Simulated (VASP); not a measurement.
Runs of VASP 6.6.1 on B. The structure is that of space group Pm-3m (No. 221), or close to it. The cells are those of the table. This isn't the form of B at room conditions, which is rhombohedral.

| task | cell | cutoff (eV) | gap on the mesh (eV) | pressure (GPa) |
| --- | --- | --- | --- | --- |
| single point | a = 1.872, b = 1.872, c = 1.914 Å, 1 atom | 500 | none | (a) |
| single point | a = 1.829, b = 1.829, c = 1.886 Å, 1 atom | 500 | none | 16.3 |
| electric field gradients | a = 1.829, b = 1.829, c = 1.886 Å, 1 atom | 420 | none | 16.3 |
| electric field gradients | a = 1.872, b = 1.872, c = 1.914 Å, 1 atom | 420 | none | 0.3 |

Alike in all rows: level PBE; potentials or basis VASP PAW PBE potentials, release 64 (B); no spin polarisation; k mesh 18 × 18 × 18; smearing fermi-dirac 0.05 eV.

Task: Estimate the missing entries.

Result: (a) 0.2.

Caveats: the cell stands under pressure (at least some runs).

A gap of «none» marks levels without a gap at the run's occupations.

Run times: 4 timed runs behind this needed 10 to 20 s of wall time each, on one MPI rank of Intel Xeon 8259CL. Launch command: `mpirun -np 1 vasp_std > vasp.out`. The hosts were shared with other jobs, which can slow a run.
